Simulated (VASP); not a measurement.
Set up this calculation in VASP 6.6.1, as the native input.

| Property | Result |
| --- | --- |
| Task | single point |
| Functional | PBE |
| Potentials or basis | VASP PAW PBE potentials, release 64 (Mg, Cd, S) |
| Cutoff | 600 eV |
| k mesh | 4 × 4 × 2 |
| Occupations | gaussian, width 0.15 eV |
| Spin | no spin polarisation |
| Dipole correction | no |
| Further INCAR settings | ALGO = Normal; EDIFF = 1e-06; NBANDS = 31 |

The structure of MgCd2S3 lies in POSCAR:

```
MgCd2S3
1.0
    3.8414842393      0.0000000029      0.0000000000
   -1.9207421222      3.3268229380      0.0000000000
    0.0000000000      0.0000000000      9.3513728607
Mg Cd S
1 2 3
Direct
    0.0000000000      0.0000000000      0.0000000000
    0.6666666667      0.3333333333      0.6714092348
    0.3333333333      0.6666666667      0.3285907652
    0.3333333333      0.6666666667      0.8445452310
    0.6666666667      0.3333333333      0.1554547690
    0.0000000000      0.0000000000      0.5000000000
```

These files were run (other wordings do the same):

INCAR

```
PREC = Accurate
ENCUT = 600
EDIFF = 1E-6
ISMEAR = 0
SIGMA = 0.15
LREAL = False
LASPH = True
NELM = 120
ALGO = Normal
ISIF = 2
LWAVE = False
LCHARG = False
GGA = PE
NBANDS = 31
GGA_COMPAT = False
```

KPOINTS

```
Automatic mesh
0
Gamma
  4 4 2
```

Potentials or basis: VASP PAW PBE potentials, release 64 (Mg, Cd, S).

Run with:

```sh
$ cat potpaw_PBE.64/Mg/POTCAR potpaw_PBE.64/Cd/POTCAR potpaw_PBE.64/S/POTCAR > POTCAR
$ mpirun -np 1 vasp_std > vasp.out
```

It gave:

```yaml
Pressure: 0.0 GPa
Largest_force: 0.038 eV/Å
Band_gap_on_the_k_mesh: 0.90 eV (least direct gap 1.43 eV)
```

Caveat: the k points lie up to 0.47 Å⁻¹ apart.

It took 51 s on 1 thread of Intel(R) Xeon(R) Processor (Emerald Rapids), with other jobs on the host, peak memory 0.28 GiB.
